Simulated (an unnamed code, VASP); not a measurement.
**One calculation of Sb, two programs**

```
Sb
1.0
    -1.90295    1.90295    1.90295
     1.90295   -1.90295    1.90295
     1.90295    1.90295   -1.90295
Sb
1
Direct
  0.00000 0.00000 0.00000
```

Alike in both runs: task single point; functional LDA; k mesh 13 × 13 × 13; occupations fermi-dirac, width 0.1 eV; no spin polarisation.

```csv
,VASP,unnamed code
version,VASP 6.6.1,unnamed code
potentials or method,"VASP PAW LDA potentials, release 64 (Sb), cutoff 520 eV","plane waves (420 eV) with PAW, scalar-relativistic"
valence electrons in the cell,5,15
```

|  | VASP | unnamed code | unnamed code less VASP |
| --- | --- | --- | --- |
| pressure (GPa) | -4.7 | -4.7 | -0.04 |

LDA's correlation is that of Perdew and Zunger in VASP and of Perdew and Wang (1992) in the unnamed code. VASP's potentials hold 5 valence electrons a cell and the unnamed code's 15, so a difference there can come from the potentials and not from the codes.

Neither program's run includes spin-orbit coupling.

Run times:

- unnamed code: 0.99 s of wall time on 2 threads of an Arm Neoverse V1, started by `dft run input.yaml --threads 2 --pin off --max-ram 5120MiB --backend cpu --events-out ev --progress --plain --runs-dir out`.

Each time is that of a single run on a shared host, so it is rough. A time includes anything else that the run computed. The unnamed code was a development build. These times show the scale of the cost.
